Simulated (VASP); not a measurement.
# TiCl in VASP: notebook

TiCl is run at these levels: PBE; tasks: single point.

Program: VASP 6.6.1. These are calculated values, not measurements. Logs are shortened: lines on timing, memory, paths and dates and some standing lists are left out, and cuts for length are marked.

## (1) The cell of the first run

The cell holds a cluster in a box, 2 atoms: a = 9.300 Å, b = 9.700 Å, c = 10.100 Å, α = 90.00°, β = 90.00°, γ = 90.00°.

## (2) Single point, PBE, collinear spin

File INCAR:

```
PREC = Accurate ; ENCUT = 400
EDIFF = 1E-6 ; ISMEAR = -1
SIGMA = 0.1 ; LREAL = False
LASPH = True ; NELM = 200
ALGO = Normal ; ISIF = 2
LWAVE = False ; LCHARG = True
ISPIN = 2 ; MAGMOM = 2 -1
LORBIT = 11 ; LMAXMIX = 4
GGA = PE ; LELF = True
LVHAR = True ; NBANDS = 20
GGA_COMPAT = False
```

File KPOINTS:

```
regular mesh
0
Gamma
  1 1 1
```

File POSCAR:

```
TiCl
1.0
    9.2999907000      0.0000000000      0.0000000000
    0.0000000000      9.6999903000      0.0000000000
    0.0000000000      0.0000000000     10.0999899000
Ti Cl
1 1
Direct
    0.5125882350      0.5290588240      0.5008235290
    0.5937321270      0.2479338730      0.4975275480
```

Potentials or basis: VASP PAW PBE potentials, release 64 (Ti_sv, Cl).

Started as:

```bash
cat potpaw_PBE.64/Ti_sv/POTCAR potpaw_PBE.64/Cl/POTCAR > POTCAR
mpirun -np 1 vasp_gam > vasp.out
```

OUTCAR:

```text
PREC = Accurate
   ENCUT = 400
   EDIFF = 1E-6
   ISMEAR = -1
   LREAL = False
   LASPH = True
   NELM = 200
   ISIF = 2
   ISPIN = 2
   LORBIT = 11
   GGA = PE

 ion  position               nearest neighbor table
   1  0.513  0.529  0.501-
   2  0.594  0.248  0.498-

  LATTYP: Found a simple orthorhombic cell.
 ALAT       =     9.2999907000
 B/A-ratio  =     1.0430107527
 C/A-ratio  =     1.0860215054

  Lattice vectors:

 A1 = (   9.2999907000,   0.0000000000,   0.0000000000)
 A2 = (   0.0000000000,   9.6999903000,   0.0000000000)
 A3 = (   0.0000000000,   0.0000000000,  10.0999899000)

Analysis of symmetry for initial positions (statically):
=====================================================================
 Subroutine PRICEL returns:
 Original cell was already a primitive cell.

 Routine SETGRP: Setting up the symmetry group for a
 simple orthorhombic supercell.

 Subroutine GETGRP returns: Found  1 space group operations
 (whereof  1 operations were pure point group operations)
 out of a pool of  8 trial point group operations.

The static configuration has the point symmetry C_1 .

Analysis of symmetry for dynamics (positions and initial velocities):
=====================================================================
 Subroutine PRICEL returns:
 Original cell was already a primitive cell.

 Routine SETGRP: Setting up the symmetry group for a
 simple orthorhombic supercell.

 Subroutine GETGRP returns: Found  1 space group operations
 (whereof  1 operations were pure point group operations)
 out of a pool of  8 trial point group operations.

The dynamic configuration has the point symmetry C_1 .

Analysis of structural, dynamic, and magnetic symmetry:
=====================================================================
 Subroutine PRICEL returns:
 Original cell was already a primitive cell.

 Routine SETGRP: Setting up the symmetry group for a
 simple orthorhombic supercell.

 Subroutine GETGRP returns: Found  1 space group operations
 (whereof  1 operations were pure point group operations)
 out of a pool of  8 trial point group operations.

The overall configuration has the point symmetry C_1 .

 Subroutine INISYM returns: Found  1 space group operations
 (whereof  1 operations are pure point group operations),
 and found     1 'primitive' translations

[... 86 lines left out ...]
   EFERMI_NEDOS =   21; number of points for ismear=-14 and -15
   IALGO  =     38    algorithm
   IMIX   =      4    mixing-type and parameters
     AMIX     =   0.40;   BMIX     =  1.00
     AMIX_MAG =   1.60;   BMIX_MAG =  1.00
  volume/ion in A,a.u.               =     455.56      3074.26
  Fermi-wavevector in a.u.,A,eV,Ry     =   0.450610  0.851530  2.762658  0.203050
  Thomas-Fermi vector in A             =   1.431378
   LORBIT       =     11    0 simple, 1 ext, 2 COOP (PROOUT), +10 PAW based schemes
   GGA     = PE    functional components
   LHFCALC =     F    Hartree Fock is set to
   AEXX    =    0.0000 exact exchange contribution
   IVDW    =     0    specifies the selected vdW correction
   LEPSILON=     F    determine dielectric tensor
   LRPA    =     F    only Hartree local field effects (RPA)
 spin polarized calculation
  energy-cutoff  :      400.00
  volume of cell :      911.12
 maximum number of plane-waves:      8285
 NGX is ok and might be reduce to    64

 number of electron      19.0000000 magnetization       2.9999891

 Free energy of the ion-electron system (eV)
  ---------------------------------------------------
  ext. energy  EPLUGINS =         0.00000000
  ---------------------------------------------------
  free energy    TOTEN  =        -6.73714763 eV

  energy without entropy =       -6.46472077  energy(sigma->0) =       -6.60093420

 E-fermi :  -3.9379     XC(G=0):  -1.3465

 val. band max:       -3.9897248780   @ k =   0.0000   0.0000   0.0000
 cond. band min:      -3.8864962908   @ k =   0.0000   0.0000   0.0000
 fundamental gap:      0.1032285872
 Fermi energy:        -3.9379496772

 spin component 1

 k-point     1 :       0.0000    0.0000    0.0000
  band No.  band energies     occupation
      1     -61.9229      1.00000
      2     -38.3636      1.00000
      3     -38.1904      1.00000
      4     -38.1901      1.00000
      5     -17.5493      1.00000
      6      -6.5440      1.00000
[... 12 lines left out ...]
     19       0.8519      0.00000
     20       1.1336      0.00000
 Fermi energy:        -3.9379496772

 spin component 2

 k-point     1 :       0.0000    0.0000    0.0000
  band No.  band energies     occupation
      1     -59.9360      1.00000
      2     -36.5906      1.00000
      3     -36.0889      1.00000
      4     -36.0882      1.00000
      5     -17.6233      1.00000
      6      -6.4939      1.00000
[... 12 lines left out ...]
     19       1.5035      0.00000
     20       1.6182      0.00000

------------------------ aborting loop because EDIFF is reached ----------------------------------------

  FORCE on cell =-STRESS in cart. coord.  units (eV):
  Direction    XX          YY          ZZ          XY          YZ          ZX
  --------------------------------------------------------------------------------------
  -------------------------------------------------------------------------------------
  Total       -0.5455319     -6.2281461     -0.0684187      1.6105817     -0.0715155      0.0199087
  in kB       -0.9593035    -10.9520300     -0.1203125      2.8321653     -0.1257582      0.0350090
  external PRESSURE =      -4.0105486 kB  Pullay stress =       0.0000000 kB

 VOLUME and BASIS-vectors are now :
 -----------------------------------------------------------------------------
  energy-cutoff  :      400.00
  volume of cell :      911.12
      direct lattice vectors                 reciprocal lattice vectors
     9.299990700  0.000000000  0.000000000     0.107526989  0.000000000  0.000000000
     0.000000000  9.699990300  0.000000000     0.000000000  0.103092887  0.000000000
     0.000000000  0.000000000 10.099989900     0.000000000  0.000000000  0.099010000

 POSITION                                       TOTAL-FORCE (eV/Angst)
 -----------------------------------------------------------------------------------
      4.76707      5.13187      5.05831         0.602847     -2.148799     -0.026785
      5.52170      2.40496      5.02502        -0.602847      2.148799      0.026785
 -----------------------------------------------------------------------------------
    total drift:                                0.000819     -0.000983     -0.000213

  FREE ENERGIE OF THE ION-ELECTRON SYSTEM (eV)
  ---------------------------------------------------
  free  energy   TOTEN  =        -6.7371476295 eV

  energy  without entropy=       -6.4647207730  energy(sigma->0) =       -6.60093420

 total charge

# of ion       s       p       d       tot
------------------------------------------
    1        2.160   5.934   1.994  10.088
    2        1.598   3.455   0.000   5.053
--------------------------------------------------
tot          3.758   9.389   1.994  15.140

 magnetization (x)

# of ion       s       p       d       tot
------------------------------------------
    1        0.137   0.006   1.914   2.057
    2       -0.000  -0.059   0.000  -0.059
--------------------------------------------------
tot          0.137  -0.053   1.914   1.998
```

stdout:

```text
POSCAR found type information on POSCAR TiCl
 POSCAR found :  2 types and       2 ions
 scaLAPACK will be used
 LDA part: xc-table for (Slater+PW92), standard interpolation
 POSCAR, INCAR and KPOINTS ok, starting setup
 FFT: planning ... GRIDC
 FFT: planning ... GRID_SOFT
 FFT: planning ... GRID
 WAVECAR not read
 entering main loop
```

It took 3.8 min on 1 thread of Intel Xeon 8481C, shared host; peak memory 0.81 GiB.

What came out:

- Free energy: -6.7371 eV
- Largest force: 2.232 eV/Å
- Gap between the frontier levels: 0.10 eV
- Net moment: 3.00 μB per cell
- Site moments: Ti +2.06; Cl -0.06 μB
- Valence electrons inside the program's atomic spheres: Ti 10.09; Cl 5.05

Forces on the atoms (eV/Å):
```
Ti   0.603 -2.149 -0.027
Cl  -0.603  2.149  0.027
```

## (3) Single point, PBE, collinear spin

File INCAR:

```
SYSTEM = TiCl
PREC = Accurate ; ENCUT = 400
EDIFF = 1E-6 ; ISMEAR = -1
SIGMA = 0.1 ; LREAL = .FALSE.
LASPH = .TRUE. ; NELM = 200
ALGO = Normal ; ISIF = 2
LWAVE = .FALSE. ; LCHARG = .FALSE.
ISPIN = 2 ; MAGMOM = 2 -1
LORBIT = 11 ; LMAXMIX = 4
GGA = PE ; NBANDS = 20
GGA_COMPAT = .FALSE.
```

File KPOINTS:

```
regular mesh
0
G
  1 1 1
  0 0 0
```

File POSCAR:

```
TiCl
1.0
    9.3000000000      0.0000000000      0.0000000000
    0.0000000000      9.7000000000      0.0000000000
    0.0000000000      0.0000000000     10.1000000000
Ti Cl
1 1
Direct
    0.5125882350      0.5290588240      0.5008235290
    0.5937321270      0.2479338730      0.4975275480
```

Potentials or basis: VASP PAW PBE potentials, release 64 (Ti_sv, Cl).

Started as:

```bash
cat potpaw_PBE.64/Ti_sv/POTCAR potpaw_PBE.64/Cl/POTCAR > POTCAR
mpirun -np 1 vasp_gam > vasp.out
```

Wall time 2.9 min (1 thread of Intel Xeon 8481C, shared host); peak memory 0.82 GiB.

The run converged. Its results:

```yaml
Free_energy: -6.7371 eV
Largest_force: 2.232 eV/Å
Gap_between_the_frontier_levels: 0.10 eV
Net_moment: 3.00 μB per cell
Site_moments: Ti +2.06; Cl -0.06 μB
Valence_electrons_inside_the_program's_atomic_spheres: Ti 10.09; Cl 5.05
```

Forces in eV/Å, atoms in the order of the input:
```
Ti   0.603 -2.149 -0.027
Cl  -0.603  2.149  0.027
```

Levels at points of the mesh, in eV from the valence-band top:
Spin up:
```csv
k point,band 9,band 10,band 11,band 12,band 13,band 14
"(0.00, 0.00, 0.00)",-0.44,0.00,0.00,0.10,0.10,0.55
```
Spin down:
```csv
k point,band 4,band 5,band 6,band 7,band 8,band 9,band 10,band 11,band 12,band 13
"(0.00, 0.00, 0.00)",-32.10,-13.63,-2.50,-1.75,-1.75,1.47,1.89,1.90,1.90,2.22
```

## (4) Single point, PBE, collinear spin

File INCAR:

```
SYSTEM = TiCl
PREC = Accurate
ENCUT = 400
EDIFF = 1E-6
ISMEAR = -1
SIGMA = 0.1
LREAL = .False.
LASPH = .True.
NELM = 200
ALGO = Normal
ISIF = 2
LWAVE = .False.
LCHARG = .False.
ISPIN = 2
MAGMOM = 2 -1
LORBIT = 11
LMAXMIX = 4
GGA = PE
NBANDS = 20
GGA_COMPAT = .False.
```

File KPOINTS:

```
Automatic mesh
0
Gamma
  1 1 1
  0 0 0
```

File POSCAR:

```
TiCl
1.0
    9.2999907000      0.0000000000      0.0000000000
    0.0000000000      9.6999903000      0.0000000000
    0.0000000000      0.0000000000     10.0999899000
Ti Cl
1 1
Direct
    0.5125882350      0.5290588240      0.5008235290
    0.5937321270      0.2479338730      0.4975275480
```

Started as:

```bash
cat potpaw_PBE.64/Ti_sv/POTCAR potpaw_PBE.64/Cl/POTCAR > POTCAR
mpirun -np 1 vasp_gam > vasp.out
```

It took 3.3 min on 1 thread of Intel Xeon 8481C, shared host; peak memory 0.82 GiB.

Results (log left out):

| Item | Value |
| --- | --- |
| Free energy | -6.7371 eV |
| Largest force | 2.232 eV/Å |
| Gap between the frontier levels | 0.10 eV |
| Net moment | 3.00 μB per cell |
| Site moments | Ti +2.06; Cl -0.06 μB |
| Valence electrons inside the program's atomic spheres | Ti 10.09; Cl 5.05 |

Forces in eV/Å, atoms in the order of the input:
```
Ti   0.603 -2.149 -0.027
Cl  -0.603  2.149  0.027
```

Levels at points of the mesh, in eV from the valence-band top:
Spin up:
| k point | band 8 | band 9 | band 10 | band 11 | band 12 | band 13 | band 14 | band 15 |
| --- | --- | --- | --- | --- | --- | --- | --- | --- |
| (0.00, 0.00, 0.00) | -1.73 | -0.44 | 0.00 | 0.00 | 0.10 | 0.10 | 0.55 | 2.80 |
Spin down:
```csv
k point,band 4,band 5,band 6,band 7,band 8,band 9,band 10,band 11,band 12,band 13
"(0.00, 0.00, 0.00)",-32.10,-13.63,-2.50,-1.75,-1.75,1.47,1.89,1.90,1.90,2.22
```

## (5) Single point, PBE, collinear spin

File INCAR:

```
PREC = Accurate
ENCUT = 400
EDIFF = 1E-6
ISMEAR = -1
SIGMA = 0.1
LREAL = False
LASPH = True
NELM = 200
ALGO = Normal
ISIF = 2
LWAVE = False
LCHARG = False
ISPIN = 2
MAGMOM = 2 -1
LORBIT = 11
LMAXMIX = 4
GGA = PE
NBANDS = 20
GGA_COMPAT = False
```

File KPOINTS:

```
Automatic mesh
0
Gamma
  1 1 1
```

File POSCAR:

```
TiCl
1.0
    9.3000000000      0.0000000000      0.0000000000
    0.0000000000      9.7000000000      0.0000000000
    0.0000000000      0.0000000000     10.1000000000
Ti Cl
1 1
Direct
    0.5125882350      0.5290588240      0.5008235290
    0.5937321270      0.2479338730      0.4975275480
```

Started as:

```bash
cat potpaw_PBE.64/Ti_sv/POTCAR potpaw_PBE.64/Cl/POTCAR > POTCAR
mpirun -np 1 vasp_gam > vasp.out
```

It took 3.8 min on 1 thread of Intel Xeon 8481C, shared host; peak memory 0.82 GiB.

It converged, with:

* Free energy: -6.7371 eV
* Largest force: 2.232 eV/Å
* Gap between the frontier levels: 0.10 eV
* Net moment: 3.00 μB per cell
* Site moments: Ti +2.06; Cl -0.06 μB
* Valence electrons inside the program's atomic spheres: Ti 10.09; Cl 5.05

Forces in eV/Å, atoms in the order of the input:
```
Ti   0.603 -2.149 -0.027
Cl  -0.603  2.149  0.027
```

Levels at points of the mesh, in eV from the valence-band top:
Spin up:
```
           k point  band 7  band 8  band 9  band 10  band 11  band 12  band 13  band 14  band 15  band 16
(0.00, 0.00, 0.00)   -1.74   -1.73   -0.44     0.00     0.00     0.10     0.10     0.55     2.80     2.84
```
Spin down:
```csv
k point,band 4,band 5,band 6,band 7,band 8,band 9,band 10,band 11,band 12,band 13
"(0.00, 0.00, 0.00)",-32.10,-13.63,-2.50,-1.75,-1.75,1.47,1.89,1.90,1.90,2.22
```
